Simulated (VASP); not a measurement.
## CsHS: single point with PBE+D3(BJ)

The system is CsHS.

```xyz
12
Lattice="-4.1550 4.1550 4.5814 4.1550 -4.1550 4.5814 4.1550 4.1550 -4.5814" Properties=species:S:1:pos:R:3 pbc="T T T"
Cs    4.1550    0.0000    2.2907
Cs    0.0000    0.0000    2.4484
Cs    0.0000    0.0000    6.7145
Cs    0.0000    4.1550    2.2907
H     2.0097    0.7153    0.0000
H     3.4397   -2.1453    4.5814
H     0.7153    6.3003    0.0000
H     2.1453    3.4397    4.5814
S     6.2434    2.0094    0.0000
S     2.0094    2.0665    0.0000
S     2.1456    2.0885    4.5814
S    -2.0885    2.1456    4.5814
```

```
Program             : VASP 6.6.1
Task                : single point
Functional          : PBE
Dispersion          : D3(BJ)
Potentials or basis : VASP PAW PBE potentials, release 64 (Cs_sv, H, S)
Cutoff              : 500 eV
k mesh              : 4 × 4 × 4
Occupations         : gaussian, width 0.1 eV
Spin                : no spin polarisation
```

```
Pressure                   : -0.2 GPa
Largest force              : 0.243 eV/Å
Band gap on the k mesh     : 3.50 eV
Dispersion energy per atom : -0.166 eV
```

Forces on the atoms (eV/Å):
```
Cs   0.000  0.000  0.000
Cs   0.000  0.000  0.018
Cs   0.000  0.000 -0.018
Cs   0.000  0.000  0.000
H   -0.007 -0.239  0.000
H    0.239 -0.007  0.000
H   -0.239  0.007  0.000
H    0.007  0.239  0.000
S   -0.242 -0.024  0.000
S   -0.024  0.242  0.000
S    0.024 -0.242  0.000
S    0.242  0.024  0.000
```

Stress tensor (GPa, compression positive):
```
-0.16  0.00  0.00
 0.00 -0.16  0.00
 0.00  0.00 -0.31
```

Levels at points of the mesh, in eV from the valence-band top:
```tsv
k point	band 29	band 30	band 31	band 32	band 33	band 34	band 35	band 36
(0.00, 0.00, 0.00)	-0.17	-0.17	-0.08	0.00	3.50	3.57	3.79	4.14
(0.50, 0.00, 0.00)	-0.36	-0.34	-0.30	-0.28	4.40	4.43	4.78	4.85
(0.50, 0.50, 0.00)	-0.53	-0.49	-0.20	-0.20	4.85	4.89	5.21	5.26
(0.50, 0.50, 0.50)	-0.53	-0.52	-0.36	-0.36	4.71	4.85	4.99	5.09
```

Wall time 4.4 min on 1 thread of Intel Xeon 8481C, with other jobs on the host, peak memory 0.45 GiB.

Caveat: spin-orbit coupling is left out, which moves the levels of the heavy elements. A k mesh can miss the band edges.
